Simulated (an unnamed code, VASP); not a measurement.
## Cd3Te2Se: VASP beside the unnamed code

```
Cd Te Se
1.0
    -2.15309    2.15309    9.13477
     2.15309   -2.15309    9.13477
     2.15309    2.15309   -9.13477
Cd Te Se
3 2 1
Cartesian
  0.0000 0.0000 15.2246
  0.0000 0.0000 9.1348
  0.0000 0.0000 3.0449
  2.1531 0.0000 7.6123
  2.1531 0.0000 1.5225
  0.0000 2.1531 4.5674
```

Alike in both runs: task single point; functional PBE; k mesh 6 × 6 × 6; occupations gaussian, width 0.1 eV; no spin polarisation.

```csv
,VASP,unnamed code
version,VASP 6.6.1,unnamed code
potentials or method,"VASP PAW PBE potentials, release 64 (Cd, Te, Se)","scalar-relativistic, plane waves, PAW"
plane-wave cutoff (eV),520,420
valence electrons in the cell,54,108
```

The unnamed code gave:

| Property | Result |
| --- | --- |
| gap on the k mesh at the Fermi level (eV) | 1.04 |
| least direct gap on the mesh (eV) | 1.04 |
| pressure (GPa) | 11.4 |
| traceless stress, the component that is largest in VASP (GPa) | -0.15 |
| rms of the force components (eV/Å) | 0.380 |

Task: What did VASP give for the same quantities?

Result: gap on the k mesh at the Fermi level (eV): 1.05; least direct gap on the mesh (eV): 1.05; pressure (GPa): 11.7; traceless stress, the component that is largest in VASP (GPa): -0.15; rms of the force components (eV/Å): 0.380.

Atom by atom the forces differ by 0.000 eV/Å (rms over components). VASP's potentials hold 54 valence electrons a cell and the unnamed code's 108, so a difference there can come from the potentials and not from the codes.

Neither program's run includes spin-orbit coupling.

How long it took:

- unnamed code: 29 s of wall time on 1 thread of an Arm Neoverse V1, started by `dft run input.yaml --threads 1 --pin off --max-ram 2560MiB --backend cpu --events-out ev --progress --plain --runs-dir out`.

Each time is that of a single run on a host shared with other jobs, which can slow it. A run may also have computed things that aren't shown. The unnamed code was a development build.
